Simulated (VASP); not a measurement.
# CrB2 (P6/mmm) in VASP: further runs

Runs on CrB2. Level: LDA. Tasks: single point, relaxation of cell and atoms.

Everything below comes from runs of VASP 6.6.1. Logs are shortened: lines on timing, memory, paths and dates and some standing lists are left out, and cuts for length are marked.

## Step 1: The cell of the first run

Symmetry: P6/mmm, No. 191, hexagonal system. Conventional cell: a = 2.946 Å, b = 2.946 Å, c = 2.863 Å, α = 90.00°, β = 90.00°, γ = 120.00°. Cr (site symmetry 6/mmm) has 12 B at 2.22 Å and 8 Cr at 2.86 to 2.95 Å within 3.0 Å. Within 2.3 Å of B (site symmetry -6m2) lie 3 B at 1.70 Å and 6 Cr at 2.22 Å.

## Step 2: Single point, LDA

Input file INCAR:

```
PREC = Accurate
ENCUT = 520
EDIFF = 1E-6
ISMEAR = -1
SIGMA = 0.15
LREAL = False
LASPH = True
NELM = 100
ALGO = Normal
ISIF = 2
LWAVE = False
LCHARG = True
GGA = CA
LELF = True
LVHAR = True
NBANDS = 16
```

Input file KPOINTS:

```
Automatic mesh
0
Gamma
  18 18 14
```

Input file POSCAR:

```
CrB2
1.0
    2.9461135843      0.0000000000      0.0000000000
   -1.4730567922      2.5514092064      0.0000000000
    0.0000000000      0.0000000000      2.8630350367
Cr B
1 2
Direct
    0.0000000000      0.0000000000      0.0000000000
    0.3333333333      0.6666666667      0.5000000000
    0.6666666667      0.3333333333      0.5000000000
```

Potentials or basis: VASP PAW LDA potentials, release 64 (Cr_pv, B).

Started as:

```console
$ cat potpaw_LDA.64/Cr_pv/POTCAR potpaw_LDA.64/B/POTCAR > POTCAR
$ mpirun -np 1 vasp_std > vasp.out
```

OUTCAR:

```text
PREC = Accurate
   ENCUT = 520
   EDIFF = 1E-6
   ISMEAR = -1
   LREAL = False
   LASPH = True
   NELM = 100
   ISIF = 2
   GGA = CA

 ion  position               nearest neighbor table
   1  0.000  0.000  0.000-   2 2.22   3 2.22   2 2.22   3 2.22   2 2.22   2 2.22   3 2.22   3 2.22
                             3 2.22   3 2.22   2 2.22   2 2.22
   2  0.333  0.667  0.500-   3 1.70   3 1.70   3 1.70   1 2.22   1 2.22   1 2.22   1 2.22   1 2.22
                             1 2.22
   3  0.667  0.333  0.500-   2 1.70   2 1.70   2 1.70   1 2.22   1 2.22   1 2.22   1 2.22   1 2.22
                             1 2.22

  LATTYP: Found a hexagonal cell.
 ALAT       =     2.9461135843
 C/A-ratio  =     0.9718006298

  Lattice vectors:

 A1 = (   2.9461135843,   0.0000000000,   0.0000000000)
 A2 = (  -1.4730567922,   2.5514092064,   0.0000000000)
 A3 = (   0.0000000000,   0.0000000000,   2.8630350367)

Analysis of symmetry for initial positions (statically):
=====================================================================
 Subroutine PRICEL returns:
 Original cell was already a primitive cell.

 Routine SETGRP: Setting up the symmetry group for a
 hexagonal supercell.

 Subroutine GETGRP returns: Found 24 space group operations
 (whereof 24 operations were pure point group operations)
 out of a pool of 24 trial point group operations.

The static configuration has the point symmetry D_6h.

Analysis of symmetry for dynamics (positions and initial velocities):
=====================================================================
 Subroutine PRICEL returns:
 Original cell was already a primitive cell.

 Routine SETGRP: Setting up the symmetry group for a
 hexagonal supercell.

 Subroutine GETGRP returns: Found 24 space group operations
 (whereof 24 operations were pure point group operations)
 out of a pool of 24 trial point group operations.

The dynamic configuration has the point symmetry D_6h.

 Subroutine INISYM returns: Found 24 space group operations
 (whereof 24 operations are pure point group operations),
 and found     1 'primitive' translations

----------------------------------------------------------------------------------------

                                     Primitive cell

  volume of cell :      21.5207

  direct lattice vectors                    reciprocal lattice vectors
     2.946113584  0.000000000  0.000000000     0.339430226  0.195970132  0.000000000
    -1.473056792  2.551409206  0.000000000     0.000000000  0.391940265  0.000000000
     0.000000000  0.000000000  2.863035037     0.000000000  0.000000000  0.349279693

  length of vectors
     2.946113584  2.946113584  2.863035037     0.391940265  0.391940265  0.349279693

  position of ions in fractional coordinates (direct lattice)
     0.000000000  0.000000000  0.000000000
     0.333333333  0.666666667  0.500000000
     0.666666667  0.333333333  0.500000000

  ion indices of the primitive-cell ions
   primitive index   ion index
                 1           1
                 2           2
                 3           3

----------------------------------------------------------------------------------------

 KPOINTS: Automatic mesh

Automatic generation of k-mesh.
 Grid dimensions read from file:
 generate k-points for:   18   18   14

 Generating k-lattice:

  Cartesian coordinates                     Fractional coordinates (reciprocal lattice)
     0.018857235  0.010887230  0.000000000     0.055555556  0.000000000  0.000000000
     0.000000000  0.021774459  0.000000000     0.000000000  0.055555556  0.000000000
     0.000000000  0.000000000  0.024948550     0.000000000  0.000000000  0.071428571

  Length of vectors
     0.021774459  0.021774459  0.024948550

  Shift w.r.t. Gamma in fractional coordinates (k-lattice)
     0.000000000  0.000000000  0.000000000

 Subroutine IBZKPT returns following result:
 ===========================================

 Found    296 irreducible k-points:

 Following reciprocal coordinates:
            Coordinates               Weight
  0.000000  0.000000  0.000000      1.000000
  0.055556  0.000000  0.000000      6.000000
  0.111111  0.000000  0.000000      6.000000
  0.166667  0.000000  0.000000      6.000000
  0.222222  0.000000  0.000000      6.000000
  0.277778  0.000000  0.000000      6.000000
[... 16 lines left out ...]
  0.333333  0.111111  0.000000     12.000000
  0.388889  0.111111  0.000000     12.000000
 [... further k-points ...]
   k-points           NKPTS =    296   k-points in BZ     NKDIM =    296   number of bands    NBANDS=     16
   number of dos      NEDOS =    301   number of ions     NIONS =      3
   total plane-waves  NPLWV =  13824
   dimension x,y,z NGX =    24 NGY =   24 NGZ =   24
   dimension x,y,z NGXF=    48 NGYF=   48 NGZF=   48
   ions per type =               1   2
   NGX,Y,Z   is equivalent  to a cutoff of  13.54, 13.54, 13.94 a.u.
   NGXF,Y,Z  is equivalent  to a cutoff of  27.09, 27.09, 27.87 a.u.
 SYSTEM =  unknown system
   PREC   = accura    normal or accurate (medium, high low for compatibility)
   ISTART =      0    job   : 0-new  1-cont  2-samecut
   ICHARG =      2    charge: 1-file 2-atom 10-const
   ISPIN  =      1    spin polarized calculation?
   LNONCOLLINEAR =      F non collinear calculations
   LSORBIT =      F    spin-orbit coupling
   LASPH  =      T    aspherical Exc in radial PAW
   ENCUT  =  520.0 eV  38.22 Ry    6.18 a.u.   5.48  5.48  5.32*2*pi/ulx,y,z
   NELM   =    100;   NELMIN=  2; NELMDL= -5     # of ELM steps
   EDIFF  = 0.1E-05   stopping-criterion for ELM
   LREAL  =      F    real-space projection
   EDIFFG = 0.1E-04   stopping-criterion for IOM
   NSW    =      0    number of steps for IOM
   IBRION =     -1    ionic relax: 0-MD 1-quasi-New 2-CG
   NFREE  =      0    steps in history (QN), initial steepest desc. (CG)
   ISIF   =      2    stress and relaxation
   ISYM   =      2    0-nonsym 1-usesym 2-fastsym
   POTIM  = 0.5000    time-step for ionic-motion
   TEBEG  =    0.0;   TEEND  =   0.0 temperature during run
   PSTRESS=    0.0 pullay stress
   NELECT =      18.0000    total number of electrons
   NUPDOWN=      -1.0000    fix difference up-down
   EMIN   =  10.00;   EMAX   =-10.00  energy-range for DOS
   EFERMI =   0.00;   METHOD = LEGACY
   ISMEAR =    -1;   SIGMA  =   0.15  broadening in eV -4-tet -1-fermi 0-gaus
   EFERMI_NEDOS =   21; number of points for ismear=-14 and -15
   IALGO  =     38    algorithm
   IMIX   =      4    mixing-type and parameters
     AMIX     =   0.40;   BMIX     =  1.00
     AMIX_MAG =   1.60;   BMIX_MAG =  1.00
  volume/ion in A,a.u.               =       7.17        48.41
  Fermi-wavevector in a.u.,A,eV,Ry     =   1.542459  2.914825 32.370698  2.379179
  Thomas-Fermi vector in A             =   2.648260
   LORBIT       =      0    0 simple, 1 ext, 2 COOP (PROOUT), +10 PAW based schemes
   GGA     = CA    functional components
   LHFCALC =     F    Hartree Fock is set to
   AEXX    =    0.0000 exact exchange contribution
   IVDW    =     0    specifies the selected vdW correction
   LEPSILON=     F    determine dielectric tensor
   LRPA    =     F    only Hartree local field effects (RPA)
 non-spin polarized calculation
  energy-cutoff  :      520.00
  volume of cell :       21.52
 maximum number of plane-waves:       605
 NGX is ok and might be reduce to    24
   NGX = 11   NGY = 11   NGZ = 11

 number of electron      17.9999994 magnetization

 Free energy of the ion-electron system (eV)
  ---------------------------------------------------
  ext. energy  EPLUGINS =         0.00000000
  ---------------------------------------------------
  free energy    TOTEN  =       -26.79314412 eV

  energy without entropy =      -26.62626259  energy(sigma->0) =      -26.70970336

 E-fermi :  11.7236     XC(G=0): -13.8494

 val. band max:       11.7235722151   @ k =   0.3333   0.3333   0.2857
 cond. band min:      11.7283274758   @ k =   0.3889   0.1111   0.0000
 fundamental gap:      0.0047552607
 Fermi energy:        11.7235787621

 k-point     1 :       0.0000    0.0000    0.0000
  band No.  band energies     occupation
      1     -31.6888      2.00000
      2     -31.4782      2.00000
      3     -31.4782      2.00000
      4      -3.6555      2.00000
      5       7.1070      2.00000
      6       7.1070      2.00000
[... 8 lines left out ...]
     15      16.8435      0.00000
     16      18.4728      0.00000

 k-point     2 :       0.0556    0.0000    0.0000
  band No.  band energies     occupation
      1     -31.6878      2.00000
      2     -31.4846      2.00000
      3     -31.4797      2.00000
      4      -3.5941      2.00000
      5       6.9657      2.00000
      6       7.1121      2.00000
[... 8 lines left out ...]
     15      16.9517      0.00000
     16      18.6341      0.00000

 k-point     3 :       0.1111    0.0000    0.0000
  band No.  band energies     occupation
      1     -31.6852      2.00000
      2     -31.5030      2.00000
      3     -31.4841      2.00000
      4      -3.4109      2.00000
      5       6.5583      2.00000
      6       7.1240      2.00000
[... 8 lines left out ...]
     15      17.9813      0.00000
     16      19.1371      0.00000

 k-point     4 :       0.1667    0.0000    0.0000
  band No.  band energies     occupation
      1     -31.6811      2.00000
      2     -31.5310      2.00000
      3     -31.4909      2.00000
      4      -3.1102      2.00000
      5       5.9375      2.00000
      6       7.1346      2.00000
[... 8 lines left out ...]
     15      19.2418      0.00000
     16      19.9643      0.00000
[... 324 lines left out ...]
 k-point    22 :       0.2778    0.1111    0.0000
  band No.  band energies     occupation
      1     -31.6644      2.00000
      2     -31.6347      2.00000
      3     -31.5283      2.00000
      4      -1.4076      2.00000
      5       3.4914      2.00000
      6       5.9682      2.00000
[... 8 lines left out ...]
     15      19.7933      0.00000
     16      20.8197      0.00000

 k-point    23 :       0.3333    0.1111    0.0000
  band No.  band energies     occupation
      1     -31.6606      2.00000
      2     -31.6584      2.00000
      3     -31.5368      2.00000
      4      -0.7202      2.00000
      5       2.6123      2.00000
      6       5.7706      2.00000
[... 8 lines left out ...]
     15      19.9540      0.00000
     16      20.6018      0.00000

 k-point    24 :       0.3889    0.1111    0.0000
  band No.  band energies     occupation
      1     -31.6738      2.00000
      2     -31.6581      2.00000
      3     -31.5423      2.00000
      4       0.0362      2.00000
      5       1.7323      2.00000
      6       5.6475      2.00000
[... 8 lines left out ...]
     15      20.0617      0.00000
     16      20.4206      0.00000

 [... further k-points ...]
[... 5 lines left out ...]
  --------------------------------------------------------------------------------------
  -------------------------------------------------------------------------------------
  Total        0.0747226      0.0747226      0.0427487     -0.0000000      0.0000000      0.0000000
  in kB        5.5629666      5.5629666      3.1825632     -0.0000000      0.0000000      0.0000000
  external PRESSURE =       4.7694988 kB  Pullay stress =       0.0000000 kB

 VOLUME and BASIS-vectors are now :
 -----------------------------------------------------------------------------
  energy-cutoff  :      520.00
  volume of cell :       21.52
      direct lattice vectors                 reciprocal lattice vectors
     2.946113584  0.000000000  0.000000000     0.339430226  0.195970132  0.000000000
    -1.473056792  2.551409206  0.000000000     0.000000000  0.391940265  0.000000000
     0.000000000  0.000000000  2.863035037     0.000000000  0.000000000  0.349279693

 POSITION                                       TOTAL-FORCE (eV/Angst)
 -----------------------------------------------------------------------------------
      0.00000      0.00000      0.00000         0.000000     -0.000000      0.000000
     -0.00000      1.70094      1.43152         0.000000      0.000000     -0.000000
      1.47306      0.85047      1.43152        -0.000000      0.000000      0.000000
 -----------------------------------------------------------------------------------
    total drift:                               -0.000000      0.000000      0.000000

  FREE ENERGIE OF THE ION-ELECTRON SYSTEM (eV)
  ---------------------------------------------------
  free  energy   TOTEN  =       -26.7931441235 eV

  energy  without entropy=      -26.6262625913  energy(sigma->0) =      -26.70970336
```

Wall time 30 s (1 thread of Intel Xeon 6975P-C (Granite Rapids), shared host); peak memory 0.2 GiB.

Results:

* Free energy: -26.7931 eV
* Pressure: 0.5 GPa
* Band gap on the k mesh: zero (bands 9 and 10 overlap by 1.97 eV)

Levels at points of the mesh, in eV from the Fermi level:
| k point | band 5 | band 6 | band 7 | band 8 | band 9 | band 10 | band 11 | band 12 | band 13 | band 14 |
| --- | --- | --- | --- | --- | --- | --- | --- | --- | --- | --- |
| (0.00, 0.00, 0.00) | -4.62 | -4.62 | -3.78 | -2.24 | -0.33 | -0.33 | 2.70 | 2.70 | 4.74 | 4.74 |
| (0.50, 0.00, 0.00) | -10.84 | -4.71 | -4.08 | -4.04 | -0.71 | 0.14 | 0.72 | 3.84 | 5.12 | 6.31 |
| (0.00, 0.00, 0.50) | -9.61 | -2.59 | -2.59 | -1.62 | -1.62 | -1.45 | -1.45 | 0.41 | 5.12 | 5.78 |
| (0.50, 0.00, 0.50) | -8.68 | -6.42 | -5.57 | -4.96 | 0.39 | 0.55 | 2.95 | 3.10 | 3.90 | 5.12 |

Caveat: the run has no spin polarisation.

## Step 3: Relaxation of cell and atoms, LDA

This run uses another cell than the first one, of 7.15 Å³/atom.

Input file INCAR:

```
SYSTEM = CrB2
  PREC = Accurate
  ENCUT = 600
  EDIFF = 1E-7
  ISMEAR = -1
  SIGMA = 0.15
  LREAL = .False.
  LASPH = .True.
  NELM = 60
  ALGO = Normal
  ISIF = 3
  LWAVE = .False.
  LCHARG = .False.
  GGA = CA
  IBRION = 2
  NSW = 80
  EDIFFG = -0.001
```

Input file KPOINTS:

```
regular mesh
0
Gamma
  18 18 14
  0 0 0
```

Input file POSCAR:

```
CrB2
1.0
    2.9470367937      0.0000000000      0.0000000000
   -1.4735183969      2.5522087292      0.0000000000
    0.0000000000      0.0000000000      2.8517106140
Cr B
1 2
Direct
    0.0000000000      0.0000000000      0.0000000000
    0.3333333333      0.6666666667      0.5000000000
    0.6666666667      0.3333333333      0.5000000000
```

Potentials or basis: VASP PAW LDA potentials, release 64 (Cr_pv, B).

Started as:

```console
$ cat potpaw_LDA.64/Cr_pv/POTCAR potpaw_LDA.64/B/POTCAR > POTCAR
$ mpirun -np 1 vasp_std > vasp.out
```

It took 96 s on 1 thread of Intel Xeon 6975P-C (Granite Rapids), shared host; peak memory 0.22 GiB.

It converged, with:

| Item | Value |
| --- | --- |
| Free energy | -26.7949 eV |
| Relaxed volume | 7.18 Å³/atom |
| Relaxed cell | a = 2.948 Å, b = 2.948 Å, c = 2.863 Å, α = 90.00°, β = 90.00°, γ = 120.00° |
| Space group after relaxing (to 0.1 Å) | P6/mmm (No. 191) |
| Energy gained by relaxing | 0.2 meV/atom |
| Ionic steps | 7 |
| Pressure after relaxing | 0.0 GPa |
| Band gap on the k mesh | zero (bands 9 and 10 overlap by 1.97 eV) |

The path:
```tsv
step	energy change (eV)	largest force (eV/Å)	pressure (GPa)	volume (Å³)
1	0.0000	0.0000	1.39	21.45
2	-0.0001	0.0000	-1.48	21.64
3	-0.0005	0.0000	-0.11	21.55
4	-0.0005	0.0000	-0.07	21.55
5	-0.0006	0.0000	-0.02	21.55
6	-0.0006	0.0000	0.05	21.55
7	-0.0006	0.0000	0.02	21.55
```

Final structure:
```
Cr B
1.0
     2.94797    0.00000    0.00000
    -1.47398    2.55302    0.00000
     0.00000    0.00000    2.86346
Cr B
1 2
Direct
  0.00000 0.00000 0.00000
  0.33333 0.66667 0.50000
  0.66667 0.33333 0.50000
```

Levels at points of the mesh, in eV from the Fermi level:
```tsv
k point	band 6	band 7	band 8	band 9	band 10	band 11	band 12	band 13
(0.00, 0.00, 0.00)	-4.61	-3.77	-2.23	-0.33	-0.33	2.70	2.70	4.74
(0.50, 0.00, 0.00)	-4.71	-4.08	-4.03	-0.70	0.14	0.72	3.84	5.12
(0.00, 0.00, 0.50)	-2.59	-2.59	-1.61	-1.61	-1.45	-1.45	0.41	5.12
(0.50, 0.00, 0.50)	-6.41	-5.57	-4.96	0.38	0.55	2.94	3.09	3.89
```

Caveat: the run has no spin polarisation.
